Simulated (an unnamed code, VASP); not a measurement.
**One calculation of As, two programs**

Contents of INCAR:

```
SYSTEM = As
PREC = Accurate
ENCUT = 400
EDIFF = 1E-8
ISMEAR = -1
SIGMA = 0.05
LREAL = .FALSE.
LASPH = .TRUE.
NELM = 120
ALGO = Normal
ISIF = 2
LWAVE = .FALSE.
LCHARG = .FALSE.
GGA = PE
LEFG = .TRUE.
NBANDS = 18
GGA_COMPAT = .FALSE.
```

File KPOINTS:

```
regular mesh
0
G
  12 12 9
  0 0 0
```

Contents of POSCAR:

```
As
1.0
    1.8250000000     -5.5000000000      0.0000000000
    1.8250000000      5.5000000000      0.0000000000
    0.0000000000      0.0000000000      4.4700000000
As
4
Direct
    0.1100000000      0.8900000000      0.9400000000
    0.6100000000      0.3900000000      0.5600000000
    0.8900000000      0.1100000000      0.0600000000
    0.3900000000      0.6100000000      0.4400000000
```

Input for the unnamed code:

```yaml
crystal:
  lattice:
    - [1.825, -5.5, 0.0]
    - [1.825, 5.5, 0.0]
    - [0.0, 0.0, 4.47]
  atoms:
    - { symbol: As, position: [0.11, 0.89, 0.94] }
    - { symbol: As, position: [0.61, 0.39, 0.56] }
    - { symbol: As, position: [0.89, 0.11, 0.06] }
    - { symbol: As, position: [0.39, 0.61, 0.44] }
kpoints:
  mp_grid: { grid: [12, 12, 9] }
  band_path:
    path:
      - [0.0, 0.0, 0.0]
      - [-0.5, 0.5, 0.0]
      - [-0.2775258264, 0.7224741736, 0.0]
      - [0.2775258264, 0.2775258264, 0.0]
      - [0.0, 0.0, 0.0]
      - [0.0, 0.0, 0.5]
      - [0.2775258264, 0.2775258264, 0.5]
      - [-0.2775258264, 0.7224741736, 0.5]
      - [-0.5, 0.5, 0.5]
    npoints: 8
scf:
  occupations: { method: fermi_dirac, width: 0.05 }
hamiltonian:
  xc: pbe
  pseudopotentials: { kind: all_electron, datasets: crystal }
output:
  forces: true
  stress: true
  eigenvalues: true
  efg: { contact_densities: true }
```

Alike in both runs: task electric field gradients; functional PBE; k mesh 12 × 12 × 9; occupations fermi-dirac, width 0.05 eV; no spin polarisation.

|  | VASP | unnamed code |
| --- | --- | --- |
| version | VASP 6.6.1 | unnamed code |
| potentials or method | VASP PAW PBE potentials, release 64 (As), cutoff 400 eV | all-electron PAW with datasets made for the crystal, scalar-relativistic |

The unnamed code gave:

- pressure (GPa): 3.0
- traceless stress, the component that is largest in VASP (GPa): 0.91
- rms of the force components (eV/Å): 0.072
- size of Vzz on the site where it differs most (V/Å²): 100.4

**Question.** What did VASP give for the same quantities?

**Answer.** Pressure (GPa): 3.3; traceless stress, the component that is largest in VASP (GPa): 0.87; rms of the force components (eV/Å): 0.092; size of Vzz on the site where it differs most (V/Å²): 94.3.

Atom by atom the forces differ by 0.038 eV/Å (rms over components). The unnamed code ran all-electron here, and VASP with PAW potentials.
